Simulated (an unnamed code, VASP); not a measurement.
## TiN: VASP beside the unnamed code

```
Ti N
1.0
     0.00000    2.08597    2.08597
     2.08597    0.00000    2.08597
     2.08597    2.08597    0.00000
Ti N
1 1
Direct
  0.00000 0.00000 0.00000
  0.50000 0.50000 0.50000
```

Alike in both runs: functional LDA; k mesh 14 × 14 × 14; occupations gaussian, width 0.1 eV; no spin polarisation.

The unnamed code relaxed the structure, and its values are those at the end. VASP's run is a single point on that final structure, the one shown.

```csv
,VASP,unnamed code
version,VASP 6.6.1,unnamed code
potentials or method,"VASP PAW LDA potentials, release 64 (Ti_sv, N), cutoff 520 eV","scalar-relativistic, plane waves, PAW"
valence electrons in the cell,17,17
```

```tsv
	VASP	unnamed code	unnamed code less VASP
gap on the k mesh at the Fermi level (eV)	none	none	-
pressure (GPa)	1.0	0.0	-1.02
```

LDA's correlation is that of Perdew and Zunger in VASP and of Perdew and Wang (1992) in the unnamed code. A gap of «none» marks a metal or a gap that the smearing closes.

Time and hardware:

- unnamed code: 2.4 s of wall time on 4 threads of an Arm Neoverse V1, started by `dft run input.yaml --threads 4 --pin off --max-ram 10240MiB --backend cpu --events-out ev --progress --plain --runs-dir out`.

Each run was timed once on a shared host, so it is rough. The unnamed code's time covers its whole relaxation, of 3 steps. The unnamed code was a development build. These times show the scale of the cost.
